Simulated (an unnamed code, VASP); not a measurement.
**LiBPt in VASP and in the unnamed code**

File INCAR:

```
SYSTEM = LiBPt
ALGO     = Fast           ! electronic algorithm
EDIFF    = 1E-7           ! SCF threshold, eV
EDIFFG   = -0.04          ! ionic threshold
ENCUT    = 600            ! plane-wave cutoff, eV
GGA      = PE             ! functional
IBRION   = 2              ! ionic algorithm
ISIF     = 3              ! what is computed and relaxed
ISMEAR   = 0              ! smearing method
LASPH    = .TRUE.         ! aspherical terms in the spheres
LCHARG   = .FALSE.        ! write CHGCAR
LREAL    = .FALSE.        ! projectors in reciprocal space
LWAVE    = .FALSE.        ! write WAVECAR
NELM     = 80             ! most SCF steps
NSW      = 90             ! ionic steps
PREC     = Accurate       ! precision mode
SIGMA    = 0.1            ! smearing width, eV
```

File KPOINTS:

```
k-points
0
G
  6 6 6
  0 0 0
```

POSCAR

```
LiBPt
1.0
    3.0960550100      0.0000000000      0.0000000000
    0.0000000000      3.0960550100      0.0000000000
    0.0000000000      0.0000000000      3.2653963500
Li B Pt
1 1 1
Direct
    0.0000000000      0.0000000000      0.0000000000
    0.5000000000      0.5000000000      0.5000000000
    0.5000000000      0.5000000000      0.0000000000
```

Input for the unnamed code:

```yaml
crystal:
  lattice:
    - [3.09605501, 0.0, 0.0]
    - [0.0, 3.09605501, 0.0]
    - [0.0, 0.0, 3.26539635]
  atoms:
    - { symbol: Li, position: [0.0, 0.0, 0.0] }
    - { symbol: B, position: [0.5, 0.5, 0.5] }
    - { symbol: Pt, position: [0.5, 0.5, 0.0] }
basis:
  ecutwfc: 420
kpoints:
  mp_grid: { grid: [6, 6, 6] }
hamiltonian:
  xc: pbe
scf:
  occupations: { method: gaussian, width: 0.1 }
  lower_state_search: "off"
output:
  forces: true
  stress: true
  eigenvalues: true
relax:
  adjacent_minimum: "off"
  f_tol: 0.04
  max_steps: 70
  cell: { stress_tol: 0.4 }
```

Change from the starting cell: species swapped into the MgNiH type (P4/mmm, No. 123).

Alike in both runs: task relaxation of cell and atoms; functional PBE; k mesh 6 × 6 × 6; occupations gaussian, width 0.1 eV; no spin polarisation.

```csv
,VASP,unnamed code
version,VASP 6.6.1,unnamed code
potentials or method,"VASP PAW PBE potentials, release 64 (Li_sv, B, Pt), cutoff 600 eV","scalar-relativistic, plane waves, PAW"
valence electrons in the cell,16,24
```

|  | VASP | unnamed code | unnamed code less VASP |
| --- | --- | --- | --- |
| gap on the k mesh at the Fermi level, each at its own relaxed structure (eV) | none | none | - |
| relaxed volume (Å³/atom) | 16.79 | 17.01 | +0.218 |
| relaxed cell length with the largest relative difference (Å) | 3.544 | 3.566 | +0.0211 |

A gap of «none» marks a metal or a gap that the smearing closes. VASP's potentials hold 16 valence electrons a cell and the unnamed code's 24, so a difference there can come from the potentials and not from the codes.

Neither program's run includes spin-orbit coupling. Noted on VASP's run: the cutoff is short for stress, so the pressure is rough; the volume moved by over 15 %.

Cost of the runs:

|  | VASP | unnamed code |
| --- | --- | --- |
| wall time | not given | 14 s |
| run on | 1 core | 1 thread |
| processor | Intel Xeon 6975P-C (Granite Rapids) | Intel Xeon 6975P-C (Granite Rapids) |
| launch command | `mpirun -np 1 vasp_std > vasp.out` | `dft run input.yaml --threads 1 --pin off --max-ram 2560MiB --backend cpu --events-out ev --progress --plain --runs-dir out` |

Each time is that of a single run on a host shared with other jobs, which can slow it. The unnamed code's time covers its whole relaxation, of 11 steps. The unnamed code was a development build. These times show the scale of the cost.
